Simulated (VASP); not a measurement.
Write the native input for VASP 6.6.1 that does the following.

* Task: single point
* Functional: PBEsol
* Potentials or basis: VASP PAW PBE potentials, release 64 (Sr_sv, Bi_d, Ti_sv, O)
* Cutoff: 520 eV
* k mesh: 1 × 1 × 1, shifted
* Occupations: fermi-dirac, width 0.05 eV
* Spin: no spin polarisation
* Dipole correction: no
* Further INCAR settings: LREAL = Auto; ALGO = Normal; EDIFF = 1e-06; NBANDS = 189; ISYM = -1

The structure of Sr4Ti3BiO12 (a cell with a defect) lies in POSCAR:

```
Sr4Ti3BiO12
1.0
    7.7828210000      0.0000000000      0.0000000000
    0.0000000000      7.7828210000      0.0000000000
    0.0000000000      0.0000000000      7.7828210000
Sr Bi Ti O
8 2 6 24
Direct
    0.9873950000      0.9876850000      0.0005180000
    0.9774330000      0.9776560000      0.4919130000
    0.9874150000      0.5100920000      0.9966120000
    0.9889560000      0.5123710000      0.4965860000
    0.5098180000      0.9869090000      0.9968660000
    0.5121870000      0.9892270000      0.4969040000
    0.5214700000      0.5218710000      0.9905380000
    0.5129430000      0.5134950000      0.5031380000
    0.2533600000      0.2538940000      0.2529320000
    0.2477160000      0.2482310000      0.7517040000
    0.2486710000      0.7463250000      0.2364470000
    0.2489780000      0.7546490000      0.7360630000
    0.7458790000      0.2488500000      0.2364770000
    0.7542080000      0.2493180000      0.7360470000
    0.7469260000      0.7470970000      0.2476230000
    0.7509790000      0.7513270000      0.7480620000
    0.3055590000      0.3078430000      0.0041430000
    0.1912020000      0.1928610000      0.4990440000
    0.2460920000      0.6920390000      0.0065030000
    0.2551390000      0.8066030000      0.5044600000
    0.6910540000      0.2462800000      0.0066000000
    0.8057450000      0.2552380000      0.5043900000
    0.7561000000      0.7563190000      0.9987850000
    0.7445620000      0.7449170000      0.4983080000
    0.9844050000      0.2548530000      0.1976410000
    0.9783560000      0.2504770000      0.8206850000
    0.9979180000      0.7490800000      0.2540840000
    0.9974860000      0.7521120000      0.7437630000
    0.5184010000      0.2503670000      0.3234770000
    0.5171410000      0.2464920000      0.6949140000
    0.5024180000      0.7487340000      0.2428290000
    0.5028350000      0.7515060000      0.7544910000
    0.2536930000      0.9852220000      0.1976170000
    0.2507150000      0.9790290000      0.8206940000
    0.2503420000      0.5191460000      0.3234960000
    0.2452780000      0.5177800000      0.6947900000
    0.7491250000      0.9982870000      0.2540280000
    0.7510260000      0.9978550000      0.7437190000
    0.7475990000      0.5026770000      0.2429230000
    0.7516870000      0.5031480000      0.7544460000
```

The input as run:

INCAR

```
PREC = Accurate ; ENCUT = 520
EDIFF = 1E-6 ; ISMEAR = -1
SIGMA = 0.05 ; LREAL = Auto
LASPH = True ; NELM = 120
ALGO = Normal ; ISIF = 2
LWAVE = False ; LCHARG = True
GGA = PS ; LELF = True
LVHAR = True ; ISYM = -1
NBANDS = 189 ; GGA_COMPAT = False
```

KPOINTS

```
explicit points
1
Reciprocal
  0.25000000   0.25000000   0.25000000 1
```

Potentials or basis: VASP PAW PBE potentials, release 64 (Sr_sv, Bi_d, Ti_sv, O).

Launch:

```console
$ cat potpaw_PBE.64/Sr_sv/POTCAR potpaw_PBE.64/Bi_d/POTCAR potpaw_PBE.64/Ti_sv/POTCAR potpaw_PBE.64/O/POTCAR > POTCAR
$ mpirun -np 1 vasp_std > vasp.out
```

It gave:

```json
{
 "Pressure": "13.7 GPa",
 "Largest force": "0.068 eV/Å",
 "Band gap on the k mesh": "1.03 eV"
}
```

Caveat: the PAW data sets were made with another functional, which shifts forces and pressure a little; spin-orbit coupling is left out, which moves the levels of the heavy elements.

It took 2.5 min on 1 thread of Intel(R) Xeon(R) 6975P-C (Granite Rapids), on a shared host, peak memory 0.53 GiB.
